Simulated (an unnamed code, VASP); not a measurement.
**One calculation of WSe2, two programs**

INCAR

```
PREC = Accurate ; ENCUT = 400
EDIFF = 1E-6 ; ISMEAR = 0
SIGMA = 0.04 ; LREAL = False
LASPH = True ; NELM = 120
ALGO = Normal ; ISIF = 2
LWAVE = False ; LCHARG = False
LDIPOL = True ; IDIPOL = 3
DIPOL = 0.5 0.5 0.374 ; GGA = PS
IVDW = 13 ; NBANDS = 64
GGA_COMPAT = False ; NELMDL = -8
```

The input KPOINTS:

```
regular mesh
0
Gamma
  6 6 1
```

The input POSCAR:

```
WSe2
1.0
    6.2797800653      0.0000000000      0.0000000000
   -3.1398900326      5.4384490668      0.0000000000
    0.0000000000      0.0000000000     24.5200000000
Se W
8 4
Direct
    0.3333333333      0.1666666667      0.3034152812
    0.3335010977      0.6659916194      0.3033668199
    0.8328180321      0.1651885109      0.3034153365
    0.8343120621      0.6661365742      0.3034165590
    0.3334004225      0.1676311339      0.4437576254
    0.3335172807      0.6659999782      0.4442023836
    0.8318379356      0.1643101489      0.4437602559
    0.8352122905      0.6660538590      0.4437383826
    0.1660272024      0.3330394429      0.3736496068
    0.1680085306      0.8334545884      0.3736440444
    0.6668020634      0.3326456537      0.3735688214
    0.6664611696      0.8315182054      0.3736455905
```

Input for the unnamed code:

```yaml
crystal:
  lattice:
    - [6.2797800653, 0.0, 0.0]
    - [-3.1398900326, 5.4384490668, 0.0]
    - [0.0, 0.0, 24.52]
  atoms:
    - { symbol: Se, position: [0.3333333333, 0.1666666667, 0.3034152812] }
    - { symbol: Se, position: [0.3335010977, 0.6659916194, 0.3033668199] }
    - { symbol: Se, position: [0.8328180321, 0.1651885109, 0.3034153365] }
    - { symbol: Se, position: [0.8343120621, 0.6661365742, 0.303416559] }
    - { symbol: W, position: [0.1660272024, 0.3330394429, 0.3736496068] }
    - { symbol: W, position: [0.1680085306, 0.8334545884, 0.3736440444] }
    - { symbol: W, position: [0.6668020634, 0.3326456537, 0.3735688214] }
    - { symbol: W, position: [0.6664611696, 0.8315182054, 0.3736455905] }
    - { symbol: Se, position: [0.3334004225, 0.1676311339, 0.4437576254] }
    - { symbol: Se, position: [0.3335172807, 0.6659999782, 0.4442023836] }
    - { symbol: Se, position: [0.8318379356, 0.1643101489, 0.4437602559] }
    - { symbol: Se, position: [0.8352122905, 0.666053859, 0.4437383826] }
basis:
  ecutwfc: 420
kpoints:
  mp_grid: { grid: [6, 6, 1] }
hamiltonian:
  xc: pbesol
  dispersion: d4
  pseudopotentials: { kind: paw, paw: { folder: soft_1 } }
scf:
  occupations: { method: gaussian, width: 0.04 }
  n_extra_bands: 10
  max_iter: 160
output:
  forces: true
  eigenvalues: true
efield:
  axis: 3
  dipole_correction: true
```

Alike in both runs: task single point; functional PBEsol; dispersion D4; k mesh 6 × 6 × 1; occupations gaussian, width 0.04 eV; no spin polarisation.

|  | VASP | unnamed code |
| --- | --- | --- |
| version | VASP 6.6.1 | unnamed code |
| potentials or method | VASP PAW PBE potentials, release 64 (Se, W_sv) | scalar-relativistic, plane waves, PAW |
| plane-wave cutoff (eV) | 400 | 420 |
| valence electrons in the cell | 104 | 184 |

```tsv
	VASP	unnamed code	unnamed code less VASP
gap on the k mesh at the Fermi level (eV)	1.46	1.45	-0.002
least direct gap on the mesh (eV)	1.46	1.45	-0.002
rms of the force components (eV/Å)	0.043	0.028	-0.0146
```

VASP's potentials were made for PBE, not for PBEsol, and the unnamed code warns of the same on its side. VASP's potentials hold 104 valence electrons a cell and the unnamed code's 184, so a difference there can come from the potentials and not from the codes.

Spin-orbit coupling is off throughout.

Run times:

- unnamed code: 21 s of wall time on 1 NVIDIA H100 GPU, with 2 threads of an AMD EPYC 7R13 (Zen 3).

Each time is that of a single run on a shared host, so it is rough. A time includes anything else that the run computed. The unnamed code was a development build.
